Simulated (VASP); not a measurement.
# LaPRuO (P4/nmm) in VASP: notebook, part 2 of 2

VASP 6.6.1. Earlier steps stand in the parts before.

## 4. Single point, PBE

This run uses another cell than the first one, of 17.57 Å³/atom.

The input, INCAR:

```
  PREC = Accurate
  ENCUT = 520
  EDIFF = 1E-6
  ISMEAR = 0
  SIGMA = 0.1
  LREAL = False
  LASPH = True
  NELM = 80
  ALGO = Normal
  ISIF = 2
  LWAVE = False
  LCHARG = False
  GGA = PE
  NBANDS = 46
```

The input, KPOINTS:

```
regular mesh
0
Gamma
  10 10 4
```

The input, POSCAR:

```
LaPRuO
1.0
    4.0665249225      0.0000000000      0.0000000000
    0.0000000000      4.0665249225      0.0000000000
    0.0000000000      0.0000000000      8.5000530102
La P Ru O
2 2 2 2
Direct
    0.0000000000      0.5000000000      0.8553251505
    0.5000000000      0.0000000000      0.1446748495
    0.5000000000      0.0000000000      0.6355601841
    0.0000000000      0.5000000000      0.3644398159
    0.0000000000      0.0000000000      0.5000000000
    0.5000000000      0.5000000000      0.5000000000
    0.5000000000      0.5000000000      0.0000000000
    0.0000000000      0.0000000000      0.0000000000
```

Started as:

```sh
> cat potpaw_PBE.64/La/POTCAR potpaw_PBE.64/P/POTCAR potpaw_PBE.64/Ru_pv/POTCAR potpaw_PBE.64/O/POTCAR > POTCAR
> mpirun -np 1 vasp_std > vasp.out
```

It took 4.7 min on 1 thread of Intel Xeon 6975P-C (Granite Rapids), shared host; peak memory 0.51 GiB.

The run converged. Its results:

```
Free energy            : -65.5338 eV
Pressure               : -0.2 GPa
Largest force          : 0.011 eV/Å
Band gap on the k mesh : zero (bands 36 and 37 overlap by 0.99 eV)
```

Forces on the atoms (eV/Å):
```
La   0.000  0.000  0.011
La   0.000  0.000 -0.011
P    0.000  0.000  0.001
P    0.000  0.000 -0.001
Ru   0.000  0.000  0.000
Ru   0.000  0.000  0.000
O    0.000  0.000  0.000
O    0.000  0.000  0.000
```

Levels at points of the mesh, in eV from the Fermi level:
| k point | band 33 | band 34 | band 35 | band 36 | band 37 | band 38 | band 39 | band 40 |
| --- | --- | --- | --- | --- | --- | --- | --- | --- |
| (0.00, 0.00, 0.00) | -0.23 | -0.07 | 0.32 | 0.32 | 1.43 | 1.51 | 2.37 | 2.60 |
| (0.50, 0.00, 0.00) | -1.97 | -1.97 | -0.80 | -0.80 | 1.68 | 1.68 | 1.90 | 1.90 |
| (0.50, 0.50, 0.00) | -1.81 | -1.81 | -0.71 | -0.71 | -0.67 | -0.67 | 1.65 | 1.65 |
| (0.00, 0.00, 0.50) | -0.24 | 0.08 | 0.32 | 0.32 | 1.19 | 1.43 | 1.87 | 2.80 |
| (0.50, 0.00, 0.50) | -1.93 | -1.93 | -0.88 | -0.88 | 1.85 | 1.85 | 2.04 | 2.04 |
| (0.50, 0.50, 0.50) | -1.90 | -1.90 | -0.72 | -0.72 | -0.66 | -0.66 | 1.66 | 1.66 |

Caveat: spin-orbit coupling is left out, which moves the levels of the heavy elements.

## 5. Relaxation of cell and atoms, PBE

The input, INCAR:

```
SYSTEM = LaPRuO
PREC = Accurate ; ENCUT = 600
EDIFF = 1E-6 ; ISMEAR = 0
SIGMA = 0.1 ; LREAL = .False.
LASPH = .True. ; NELM = 60
ALGO = Normal ; ISIF = 3
LWAVE = .False. ; LCHARG = .False.
GGA = PE ; IBRION = 2
NSW = 100 ; EDIFFG = -0.05
```

The input, KPOINTS:

```
Automatic mesh
0
Gamma
  6 6 4
  0 0 0
```

The input, POSCAR:

```
LaPRuO
1.0
    4.0480000000      0.0000000000      0.0000000000
    0.0000000000      4.0480000000      0.0000000000
    0.0000000000      0.0000000000      8.4100000000
La P Ru O
2 2 2 2
Direct
    0.0000000000      0.5000000000      0.8490630000
    0.5000000000      0.0000000000      0.1509370000
    0.5000000000      0.0000000000      0.6470500000
    0.0000000000      0.5000000000      0.3529500000
    0.0000000000      0.0000000000      0.5000000000
    0.5000000000      0.5000000000      0.5000000000
    0.5000000000      0.5000000000      0.0000000000
    0.0000000000      0.0000000000      0.0000000000
```

Started as:

```sh
> cat potpaw_PBE.64/La/POTCAR potpaw_PBE.64/P/POTCAR potpaw_PBE.64/Ru_pv/POTCAR potpaw_PBE.64/O/POTCAR > POTCAR
> mpirun -np 1 vasp_std > vasp.out
```

It took 10 min on 1 thread of Intel Xeon 6975P-C (Granite Rapids), shared host; peak memory 0.44 GiB.

The run converged. Its results:

- Free energy: -65.5352 eV
- Relaxed volume: 17.51 Å³/atom
- Relaxed cell: a = 4.071 Å, b = 4.071 Å, c = 8.450 Å, α = 90.00°, β = 90.00°, γ = 90.00°
- Space group after relaxing (to 0.1 Å): P4/nmm (No. 129)
- Energy gained by relaxing: 18.4 meV/atom
- Ionic steps: 6
- Pressure after relaxing: 0.0 GPa
- Largest force after relaxing: 0.042 eV/Å
- Band gap on the k mesh: zero (bands 36 and 37 overlap by 0.98 eV)

Forces in eV/Å, atoms in the order of the input:
```
La   0.000  0.000 -0.042
La   0.000  0.000  0.042
P    0.000  0.000 -0.033
P    0.000  0.000  0.033
Ru   0.000  0.000  0.000
Ru   0.000  0.000  0.000
O    0.000  0.000  0.000
O    0.000  0.000  0.000
```

Stress tensor (GPa, compression positive):
```
-0.16  0.00  0.00
 0.00 -0.16  0.00
 0.00  0.00  0.31
```

The path:
| step | energy change (eV) | largest force (eV/Å) | pressure (GPa) | volume (Å³) |
| --- | --- | --- | --- | --- |
| 1 | 0.0000 | 1.1233 | -1.24 | 137.81 |
| 2 | -0.0792 | 0.2526 | 4.33 | 135.16 |
| 3 | -0.0887 | 0.3892 | 2.88 | 135.80 |
| 4 | -0.1434 | 0.1703 | -0.23 | 140.23 |
| 5 | -0.1436 | 0.1567 | -0.03 | 139.94 |
| 6 | -0.1473 | 0.0422 | 0.00 | 140.04 |

Final structure:
```
La P Ru O
1.0
     4.07090    0.00000    0.00000
     0.00000    4.07090    0.00000
     0.00000    0.00000    8.45042
La P Ru O
2 2 2 2
Direct
  0.00000 0.50000 0.85544
  0.50000 0.00000 0.14456
  0.50000 0.00000 0.63627
  0.00000 0.50000 0.36373
  0.00000 0.00000 0.50000
  0.50000 0.50000 0.50000
  0.50000 0.50000 0.00000
  0.00000 0.00000 0.00000
```

Levels at points of the mesh, in eV from the Fermi level:
```tsv
k point	band 32	band 33	band 34	band 35	band 36	band 37	band 38	band 39	band 40	band 41
(0.00, 0.00, 0.00)	-1.30	-0.29	-0.09	0.27	0.27	1.38	1.49	2.35	2.58	2.76
(0.50, 0.00, 0.00)	-2.20	-2.01	-2.01	-0.83	-0.83	1.63	1.63	1.85	1.85	2.75
(0.50, 0.50, 0.00)	-2.48	-1.84	-1.84	-0.76	-0.76	-0.71	-0.71	1.60	1.60	2.81
(0.00, 0.00, 0.50)	-1.13	-0.29	0.04	0.27	0.27	1.18	1.38	1.84	2.76	2.80
(0.50, 0.00, 0.50)	-2.22	-1.97	-1.97	-0.92	-0.92	1.80	1.80	1.99	1.99	2.82
(0.50, 0.50, 0.50)	-2.47	-1.94	-1.94	-0.76	-0.76	-0.71	-0.71	1.60	1.60	2.82
```

Caveat: spin-orbit coupling is left out, which moves the levels of the heavy elements; the relaxation stopped at a loose force limit of 0.05 eV/Å, so its end isn't a converged minimum.

## 6. Summary

```csv
task,cell,k mesh,cutoff (eV),gap on the mesh (eV),pressure (GPa),largest force (eV/Å)
single point,"a = 4.048, b = 4.048, c = 8.410 Å, 8 atoms, atomic positions A",4 × 4 × 2,520,none,-1.3,1.20
single point,"a = 4.071, b = 4.071, c = 8.494 Å, 8 atoms, atomic positions B",6 × 6 × 4,520,none,-0.4,0.04
single point,"a = 4.067, b = 4.067, c = 8.500 Å, 8 atoms, atomic positions C",10 × 10 × 4,520,none,-0.2,0.01
relaxation of cell and atoms,"relaxed from a = 4.048, b = 4.048, c = 8.410 Å, 8 atoms, atomic positions A",6 × 6 × 4,600,none,0.0,0.04
```

Alike in all rows: level PBE; potentials or basis VASP PAW PBE potentials, release 64 (La, P, Ru_pv, O); no spin polarisation; smearing gaussian 0.1 eV.

Caveats: some runs use coarse meshes; spin-orbit coupling is left out, which moves the levels of the heavy elements; forces of over 1 eV/Å act on the atoms, so gaps and moduli don't describe the material at rest (at least some runs); the relaxation stopped at a loose force limit of 0.05 eV/Å, so its end isn't a converged minimum (at least some runs).

Absolute energies hang on the potentials; compare differences alone.
